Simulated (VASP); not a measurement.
Wanted: the native input for a VASP 6.6.1 run.

```
Task                   : single point
Functional             : PBE
Potentials or basis    : VASP PAW PBE potentials, release 64 (W_sv, O)
Cutoff                 : 520 eV
k mesh                 : 8 × 8 × 8
Occupations            : gaussian, width 0.15 eV
Spin                   : no spin polarisation
Dipole correction      : no
Further INCAR settings : ALGO = Normal; EDIFF = 1e-06; NBANDS = 58
```

The structure of W3O lies in POSCAR:

```
W3O
1.0
    4.8845028662      0.0000000000      0.0000000000
    0.0000000000      4.8845028662      0.0000000000
    0.0000000000      0.0000000000      4.8845028662
W O
6 2
Direct
    0.5000000000      0.7295270875      0.0000000000
    0.0000000000      0.4795270875      0.7500000000
    0.2500000000     -0.0204729125      0.5000000000
    0.5000000000      0.2295270875      0.0000000000
    0.0000000000      0.4795270875      0.2500000000
    0.7500000000     -0.0204729125      0.5000000000
    0.5000000000      0.5000000000      0.5000000000
    0.0000000000      0.0000000000      0.0000000000
```

This cell differs from its parent crystal: all W atoms moved -0.100 Å, as atom 1 along Cartesian [0 1 0].

These files were run (other wordings do the same):

INCAR

```
SYSTEM = W3O
PREC     = Accurate       ! precision mode
ENCUT    = 520            ! plane-wave cutoff, eV
EDIFF    = 1E-6           ! SCF threshold, eV
ISMEAR   = 0              ! smearing method
SIGMA    = 0.15           ! smearing width, eV
LREAL    = .FALSE.        ! projectors in reciprocal space
LASPH    = .TRUE.         ! aspherical terms in the spheres
NELM     = 80             ! most SCF steps
ALGO     = Normal         ! electronic algorithm
ISIF     = 2              ! what is computed and relaxed
LWAVE    = .FALSE.        ! write WAVECAR
LCHARG   = .TRUE.         ! write CHGCAR
GGA      = PE             ! functional
LELF     = .TRUE.         ! ELF
LVHAR    = .TRUE.       
NBANDS   = 58             ! bands
```

KPOINTS

```
Automatic mesh
0
G
  8 8 8
  0 0 0
```

Potentials or basis: VASP PAW PBE potentials, release 64 (W_sv, O).

The run is started by

```console
$ cat potpaw_PBE.64/W_sv/POTCAR potpaw_PBE.64/O/POTCAR > POTCAR
$ mpirun -np 1 vasp_std > vasp.out
```

Results of the run:

- Pressure: 0.8 GPa
- Largest force: 0.413 eV/Å
- Band gap on the k mesh: zero (bands 48 and 49 overlap by 0.84 eV)

Caveat: the cell differs from its parent crystal (all W atoms moved -0.100 Å, as atom 1 along Cartesian [0 1 0]); spin-orbit coupling is left out, which moves the levels of the heavy elements.

It took 3.4 min on 1 thread of AMD EPYC 9R45 96-Core Processor (Zen 5) (shared host), peak memory 0.42 GiB.
